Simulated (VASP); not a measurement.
# B (Fm-3m) in VASP: further runs

B is run at these levels: LDA; tasks: single point.

Everything below comes from runs of VASP 6.6.1. Logs are shortened: lines on timing, memory, paths and dates and some standing lists are left out, and cuts for length are marked.

**1. The cell of the first run**

Symmetry: Fm-3m, No. 225, cubic system. The conventional cell has a = 2.853 Å, b = 2.853 Å, c = 2.853 Å, α = 90.00°, β = 90.00°, γ = 90.00°. Within 2.7 Å of B (site symmetry m-3m) lie 12 B at 2.02 Å.

This isn't the form of B at room conditions, which is rhombohedral.

**2. Single point, LDA**

The input, INCAR:

```
PREC     = Accurate       # precision mode
ENCUT    = 500            # plane-wave cutoff, eV
EDIFF    = 1E-6           # SCF threshold, eV
ISMEAR   = -1             # smearing method
SIGMA    = 0.05           # smearing width, eV
LREAL    = F              # projectors in reciprocal space
LASPH    = T              # aspherical terms in the spheres
NELM     = 120            # most SCF steps
ALGO     = Normal         # electronic algorithm
ISIF     = 2              # what is computed and relaxed
LWAVE    = F              # write WAVECAR
LCHARG   = F              # write CHGCAR
NBANDS   = 8              # bands
GGA_COMPAT= F
```

The input, KPOINTS:

```
Automatic mesh
0
Gamma
  22 22 22
```

The input, POSCAR:

```
B
1.0
    0.0000000000      1.4265617487      1.4265617487
    1.4265617487      0.0000000000      1.4265617487
    1.4265617487      1.4265617487      0.0000000000
B
1
Direct
    0.0000000000      0.0000000000      0.0000000000
```

Potentials or basis: VASP PAW LDA potentials, release 64 (B).

On the command line:

```console
$ cat potpaw_LDA.64/B/POTCAR > POTCAR
$ mpirun -np 1 vasp_std > vasp.out
```

OUTCAR:

```text
PREC = Accurate
   ENCUT = 500
   EDIFF = 1E-6
   ISMEAR = -1
   LREAL = F
   LASPH = T
   NELM = 120
   ISIF = 2

 ion  position               nearest neighbor table
   1  0.000  0.000  0.000-

  LATTYP: Found a face centered cubic cell.
 ALAT       =     2.8531234974

  Lattice vectors:

 A1 = (   0.0000000000,   1.4265617487,   1.4265617487)
 A2 = (   1.4265617487,   0.0000000000,   1.4265617487)
 A3 = (   1.4265617487,   1.4265617487,   0.0000000000)

Analysis of symmetry for initial positions (statically):
=====================================================================
 Subroutine PRICEL returns:
 Original cell was already a primitive cell.

 Routine SETGRP: Setting up the symmetry group for a
 face centered cubic supercell.

 Subroutine GETGRP returns: Found 48 space group operations
 (whereof 48 operations were pure point group operations)
 out of a pool of 48 trial point group operations.

The static configuration has the point symmetry O_h .

Analysis of symmetry for dynamics (positions and initial velocities):
=====================================================================
 Subroutine PRICEL returns:
 Original cell was already a primitive cell.

 Routine SETGRP: Setting up the symmetry group for a
 face centered cubic supercell.

 Subroutine GETGRP returns: Found 48 space group operations
 (whereof 48 operations were pure point group operations)
 out of a pool of 48 trial point group operations.

The dynamic configuration has the point symmetry O_h .

 Subroutine INISYM returns: Found 48 space group operations
 (whereof 48 operations are pure point group operations),
 and found     1 'primitive' translations

----------------------------------------------------------------------------------------

                                     Primitive cell

  volume of cell :       5.8063

  direct lattice vectors                    reciprocal lattice vectors
     0.000000000  1.426561749  1.426561749    -0.350493065  0.350493065  0.350493065
     1.426561749  0.000000000  1.426561749     0.350493065 -0.350493065  0.350493065
     1.426561749  1.426561749  0.000000000     0.350493065  0.350493065 -0.350493065

  length of vectors
     2.017462973  2.017462973  2.017462973     0.607071797  0.607071797  0.607071797

  position of ions in fractional coordinates (direct lattice)
     0.000000000  0.000000000  0.000000000

  ion indices of the primitive-cell ions
   primitive index   ion index
                 1           1

----------------------------------------------------------------------------------------

 KPOINTS: Automatic mesh

Automatic generation of k-mesh.
 Grid dimensions read from file:
 generate k-points for:   22   22   22

 Generating k-lattice:

  Cartesian coordinates                     Fractional coordinates (reciprocal lattice)
    -0.015931503  0.015931503  0.015931503     0.045454545  0.000000000  0.000000000
     0.015931503 -0.015931503  0.015931503     0.000000000  0.045454545  0.000000000
     0.015931503  0.015931503 -0.015931503     0.000000000  0.000000000  0.045454545

  Length of vectors
     0.027594173  0.027594173  0.027594173

  Shift w.r.t. Gamma in fractional coordinates (k-lattice)
     0.000000000  0.000000000  0.000000000

 Subroutine IBZKPT returns following result:
 ===========================================

 Found    328 irreducible k-points:

 Following reciprocal coordinates:
            Coordinates               Weight
  0.000000  0.000000  0.000000      1.000000
  0.045455  0.000000  0.000000      8.000000
  0.090909  0.000000  0.000000      8.000000
  0.136364  0.000000  0.000000      8.000000
  0.181818  0.000000  0.000000      8.000000
  0.227273  0.000000  0.000000      8.000000
[... 16 lines left out ...]
  0.500000  0.045455  0.000000     24.000000
 -0.454545  0.045455  0.000000     24.000000
 [... further k-points ...]
   k-points           NKPTS =    328   k-points in BZ     NKDIM =    328   number of bands    NBANDS=      8
   number of dos      NEDOS =    301   number of ions     NIONS =      1
   total plane-waves  NPLWV =   4096
   dimension x,y,z NGX =    16 NGY =   16 NGZ =   16
   dimension x,y,z NGXF=    32 NGYF=   32 NGZF=   32
   ions per type =               1
   NGX,Y,Z   is equivalent  to a cutoff of  13.18, 13.18, 13.18 a.u.
   NGXF,Y,Z  is equivalent  to a cutoff of  26.37, 26.37, 26.37 a.u.
 SYSTEM =  unknown system
   PREC   = accura    normal or accurate (medium, high low for compatibility)
   ISTART =      0    job   : 0-new  1-cont  2-samecut
   ICHARG =      2    charge: 1-file 2-atom 10-const
   ISPIN  =      1    spin polarized calculation?
   LNONCOLLINEAR =      F non collinear calculations
   LSORBIT =      F    spin-orbit coupling
   LASPH  =      T    aspherical Exc in radial PAW
   ENCUT  =  500.0 eV  36.75 Ry    6.06 a.u.   3.68  3.68  3.68*2*pi/ulx,y,z
   NELM   =    120;   NELMIN=  2; NELMDL= -5     # of ELM steps
   EDIFF  = 0.1E-05   stopping-criterion for ELM
   LREAL  =      F    real-space projection
   EDIFFG = 0.1E-04   stopping-criterion for IOM
   NSW    =      0    number of steps for IOM
   IBRION =     -1    ionic relax: 0-MD 1-quasi-New 2-CG
   NFREE  =      0    steps in history (QN), initial steepest desc. (CG)
   ISIF   =      2    stress and relaxation
   ISYM   =      2    0-nonsym 1-usesym 2-fastsym
   POTIM  = 0.5000    time-step for ionic-motion
   TEBEG  =    0.0;   TEEND  =   0.0 temperature during run
   PSTRESS=    0.0 pullay stress
   NELECT =       3.0000    total number of electrons
   NUPDOWN=      -1.0000    fix difference up-down
   EMIN   =  10.00;   EMAX   =-10.00  energy-range for DOS
   EFERMI =   0.00;   METHOD = LEGACY
   ISMEAR =    -1;   SIGMA  =   0.05  broadening in eV -4-tet -1-fermi 0-gaus
   EFERMI_NEDOS =   21; number of points for ismear=-14 and -15
   IALGO  =     38    algorithm
   IMIX   =      4    mixing-type and parameters
     AMIX     =   0.40;   BMIX     =  1.00
     AMIX_MAG =   1.60;   BMIX_MAG =  1.00
  volume/ion in A,a.u.               =       5.81        39.18
  Fermi-wavevector in a.u.,A,eV,Ry     =   1.313655  2.482448 23.479433  1.725690
  Thomas-Fermi vector in A             =   2.443963
   LORBIT       =      0    0 simple, 1 ext, 2 COOP (PROOUT), +10 PAW based schemes
   GGA     = CA    functional components
   LHFCALC =     F    Hartree Fock is set to
   AEXX    =    0.0000 exact exchange contribution
   IVDW    =     0    specifies the selected vdW correction
   LEPSILON=     F    determine dielectric tensor
   LRPA    =     F    only Hartree local field effects (RPA)
 non-spin polarized calculation
  energy-cutoff  :      500.00
  volume of cell :        5.81
 maximum number of plane-waves:       169
   NGX =  7   NGY =  7   NGZ =  7

 number of electron       3.0000000 magnetization

 Free energy of the ion-electron system (eV)
  ---------------------------------------------------
  ext. energy  EPLUGINS =         0.00000000
  ---------------------------------------------------
  free energy    TOTEN  =        -6.11499856 eV

  energy without entropy =       -6.11292307  energy(sigma->0) =       -6.11396081

 E-fermi :  10.9859     XC(G=0): -13.0891

 val. band max:       10.9617696862   @ k =  -0.3636   0.5000   0.1364
 cond. band min:      10.9951281465   @ k =  -0.4091   0.4091   0.1818
 fundamental gap:      0.0333584603
 Fermi energy:        10.9858882750

 k-point     1 :       0.0000    0.0000    0.0000
  band No.  band energies     occupation
      1      -8.2653      2.00000
      2      26.8079      0.00000
      3      26.8079      0.00000
      4      26.8079      0.00000
      5      43.7880      0.00000
      6      43.7880      0.00000
      7      43.7880      0.00000
      8      47.6187      0.00000

 k-point     2 :       0.0455    0.0000    0.0000
  band No.  band energies     occupation
      1      -8.1753      2.00000
      2      26.3738      0.00000
      3      26.7158      0.00000
      4      26.7158      0.00000
      5      42.6822      0.00000
      6      43.9971      0.00000
      7      43.9971      0.00000
      8      49.3434      0.00000

 k-point     3 :       0.0909    0.0000    0.0000
  band No.  band energies     occupation
      1      -7.9053      2.00000
      2      25.1082      0.00000
      3      26.4588      0.00000
      4      26.4588      0.00000
      5      41.3394      0.00000
      6      44.5517      0.00000
      7      44.5517      0.00000
      8      51.9748      0.00000

 k-point     4 :       0.1364    0.0000    0.0000
  band No.  band energies     occupation
      1      -7.4556      2.00000
      2      23.1583      0.00000
      3      26.0880      0.00000
      4      26.0880      0.00000
      5      40.6406      0.00000
      6      45.1965      0.00000
      7      45.1965      0.00000
      8      50.7832      0.00000

 k-point     5 :       0.1818    0.0000    0.0000
  band No.  band energies     occupation
      1      -6.8268      2.00000
      2      20.7624      0.00000
      3      25.6620      0.00000
      4      25.6620      0.00000
      5      40.5586      0.00000
      6      45.4153      0.00000
      7      45.4153      0.00000
      8      49.0675      0.00000
[... 177 lines left out ...]
 k-point    22 :       0.4545    0.0455    0.0000
  band No.  band energies     occupation
      1      -0.1988      2.00000
      2       6.8843      2.00000
      3      23.5239      0.00000
      4      23.8763      0.00000
      5      38.7541      0.00000
      6      41.3929      0.00000
      7      45.1897      0.00000
      8      45.3493      0.00000

 k-point    23 :       0.5000    0.0455    0.0000
  band No.  band energies     occupation
      1       0.8178      2.00000
      2       5.5741      2.00000
      3      23.6279      0.00000
      4      23.6281      0.00000
      5      38.6754      0.00000
      6      40.9724      0.00000
      7      45.1439      0.00000
      8      45.6786      0.00000

 k-point    24 :      -0.4545    0.0455    0.0000
  band No.  band energies     occupation
      1       0.5734      2.00000
      2       5.8770      2.00000
      3      23.4591      0.00000
      4      23.8204      0.00000
      5      38.8721      0.00000
      6      40.8318      0.00000
      7      45.1677      0.00000
      8      45.6537      0.00000

 [... further k-points ...]
[... 5 lines left out ...]
  --------------------------------------------------------------------------------------
  -------------------------------------------------------------------------------------
  Total       -0.1820463     -0.1820463     -0.1820463      0.0000000      0.0000000     -0.0000000
  in kB      -50.2331906    -50.2331906    -50.2331906      0.0000000      0.0000000     -0.0000000
  external PRESSURE =     -50.2331906 kB  Pullay stress =       0.0000000 kB

 VOLUME and BASIS-vectors are now :
 -----------------------------------------------------------------------------
  energy-cutoff  :      500.00
  volume of cell :        5.81
      direct lattice vectors                 reciprocal lattice vectors
     0.000000000  1.426561749  1.426561749    -0.350493065  0.350493065  0.350493065
     1.426561749  0.000000000  1.426561749     0.350493065 -0.350493065  0.350493065
     1.426561749  1.426561749  0.000000000     0.350493065  0.350493065 -0.350493065

 POSITION                                       TOTAL-FORCE (eV/Angst)
 -----------------------------------------------------------------------------------
      0.00000      0.00000      0.00000         0.000000      0.000000      0.000000
 -----------------------------------------------------------------------------------
    total drift:                               -0.000000     -0.000000     -0.000000

  FREE ENERGIE OF THE ION-ELECTRON SYSTEM (eV)
  ---------------------------------------------------
  free  energy   TOTEN  =        -6.1149985617 eV

  energy  without entropy=       -6.1129230651  energy(sigma->0) =       -6.11396081
```

It took 5.1 s on 1 thread of Intel Xeon 8481C, shared host; peak memory 0.12 GiB.

Results:

```yaml
Free_energy: -6.1150 eV
Pressure: -5.0 GPa
Band_gap_on_the_k_mesh: zero (an odd number of electrons rules out a gap without spin polarisation)
```

Levels at points of the mesh, in eV from the Fermi level:
```csv
k point,band 1,band 2,band 3,band 4
"(0.00, 0.00, 0.00)",-19.25,15.82,15.82,15.82
"(0.50, 0.00, 0.00)",-10.17,-5.57,12.89,12.89
"(0.50, 0.50, 0.00)",-7.36,-0.16,5.97,5.97
```

Caveat: the cell stands under tension; an odd number of electrons without spin polarisation forces a metal; a magnetic or distorted state may lie lower.

(Continued in part 2 of 2.)

The gap in the log of VASP goes by the Fermi energy; the results here count the filled bands.